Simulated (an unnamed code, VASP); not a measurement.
WSe2 in VASP and in the unnamed code

Contents of INCAR:

```
PREC     = Accurate       # precision mode
ENCUT    = 520            # plane-wave cutoff, eV
EDIFF    = 1E-7           # SCF threshold, eV
ISMEAR   = 0              # smearing method
SIGMA    = 0.05           # smearing width, eV
LREAL    = False          # projectors in reciprocal space
LASPH    = True           # aspherical terms in the spheres
NELM     = 80             # most SCF steps
ALGO     = Normal         # electronic algorithm
ISIF     = 2              # what is computed and relaxed
LWAVE    = False          # write WAVECAR
LCHARG   = False          # write CHGCAR
GGA      = PE             # functional
NBANDS   = 35             # bands
```

File KPOINTS:

```
regular mesh
0
Gamma
  9 9 2
```

The input POSCAR:

```
WSe2
1.0
   -3.3206937274      0.0000000000      0.0000000000
   -1.6603468637     -2.8758051261      0.0000000000
   -3.7357804433     -2.1568538446     15.2573262715
W Se
2 4
Direct
    0.2920833333      0.2920833333      0.0550000000
    0.2504166667      0.2504166667      0.5550000000
   -0.0004316093     -0.0004316093      0.4450199235
   -0.0420982760     -0.0420982760      0.9450199235
   -0.1654017240     -0.1654017240      0.6649800765
    0.5429316093      0.5429316093      0.1649800765
```

Input for the unnamed code:

```yaml
crystal:
  lattice:
    - [-3.3206937274, 0.0, 0.0]
    - [-1.6603468637, -2.8758051261, 0.0]
    - [-3.7357804433, -2.1568538446, 15.2573262715]
  atoms:
    - { symbol: W, position: [0.2920833333, 0.2920833333, 0.055] }
    - { symbol: W, position: [0.2504166667, 0.2504166667, 0.555] }
    - { symbol: Se, position: [-0.0004316093, -0.0004316093, 0.4450199235] }
    - { symbol: Se, position: [-0.042098276, -0.042098276, 0.9450199235] }
    - { symbol: Se, position: [-0.165401724, -0.165401724, 0.6649800765] }
    - { symbol: Se, position: [0.5429316093, 0.5429316093, 0.1649800765] }
basis:
  ecutwfc: 420
kpoints:
  mp_grid: { grid: [9, 9, 2] }
hamiltonian:
  xc: pbe
scf:
  occupations: { method: gaussian, width: 0.05 }
output:
  forces: true
  stress: true
  eigenvalues: true
```

Alike in both runs: task single point; functional PBE; k mesh 9 × 9 × 2; occupations gaussian, width 0.05 eV; no spin polarisation.

|  | VASP | unnamed code |
| --- | --- | --- |
| version | VASP 6.6.1 | unnamed code |
| potentials or method | VASP PAW PBE potentials, release 64 (W_sv, Se) | scalar-relativistic, plane waves, PAW |
| plane-wave cutoff (eV) | 520 | 420 |
| valence electrons in the cell | 52 | 92 |

```csv
,VASP,unnamed code,unnamed code less VASP
gap on the k mesh at the Fermi level (eV),none,none,-
pressure (GPa),2.6,2.4,-0.25
"traceless stress, the component that is largest in VASP (GPa)",3.67,3.66,-0.011
rms of the force components (eV/Å),0.793,0.785,-0.0089
```

Atom by atom the forces differ by 0.021 eV/Å (rms over components). A gap of «none» marks a metal or a gap that the smearing closes. With one functional, cell and mesh, what is left measures potentials, basis and numerics. VASP's potentials hold 52 valence electrons a cell and the unnamed code's 92, so a difference there can come from the potentials and not from the codes.

Spin-orbit coupling is off throughout.

Time and hardware:

- unnamed code: 16 s of wall time on 2 threads of an Intel Xeon at 2.7 GHz, started by `dft run input.yaml --threads 2 --pin off --max-ram 5120MiB --backend cpu --events-out ev --progress --plain --runs-dir out`.

Each time is that of a single run on a shared host, so it is rough. A time includes anything else that the run computed. The unnamed code was a development build. These times show the scale of the cost.
